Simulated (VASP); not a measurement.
SiCl5:

```
Si Cl
1.0
     0.00000    4.19809    4.19809
     4.19809    0.00000    4.19809
     4.19809    4.19809    0.00000
Si Cl
1 5
Direct
  0.00000 0.00000 0.00000
  0.75000 0.75000 0.75000
  0.37500 0.37500 0.87500
  0.37500 0.87500 0.37500
  0.87500 0.37500 0.37500
  0.37500 0.37500 0.37500
```

The cell was generated, and may not be a known phase.

* Program: VASP 6.6.1
* Task: relaxation of cell and atoms
* Functional: PBE
* Potentials or basis: VASP PAW PBE potentials, release 64 (Si, Cl)
* Cutoff: 500 eV
* k mesh: 4 × 4 × 4
* Occupations: gaussian, width 0.2 eV
* Spin: no spin polarisation

At the start: pressure -3.2 GPa; volume 24.66 Å³/atom.

Task: How do energy, volume and symmetry change on relaxing?

Result: Over 3 steps the energy falls by 32.7 meV/atom and the volume is 21.89 Å³/atom (-11.2 %); space group F-43m (No. 216, to 0.1 Å) before and after.

Step by step:
```csv
step,energy change (eV),largest force (eV/Å),pressure (GPa),volume (Å³)
1,0.0000,0.0578,-3.23,147.97
2,-0.1610,0.0236,-1.59,137.58
3,-0.1963,0.0058,-0.15,131.33
```

Final structure:
```yaml
crystal:
  lattice:
    - [0.00000, 4.03439, 4.03439]
    - [4.03439, 0.00000, 4.03439]
    - [4.03439, 4.03439, 0.00000]
  atoms:
    - { symbol: Si, position: [0.00000, 0.00000, 0.00000] }
    - { symbol: Cl, position: [0.75000, 0.75000, 0.75000] }
    - { symbol: Cl, position: [0.37469, 0.37469, 0.87594] }
    - { symbol: Cl, position: [0.37469, 0.87594, 0.37469] }
    - { symbol: Cl, position: [0.87594, 0.37469, 0.37469] }
    - { symbol: Cl, position: [0.37469, 0.37469, 0.37469] }
```

Caveat: an odd number of electrons without spin polarisation forces a metal; a magnetic or distorted state may lie lower.

Timing: the PBE cell relaxation behind this (6 atoms in its input) took 2.7 min on one MPI rank of Intel Xeon 8481C. Launch command: `mpirun -np 1 vasp_std > vasp.out`. The host was shared with other jobs, which can slow a run.
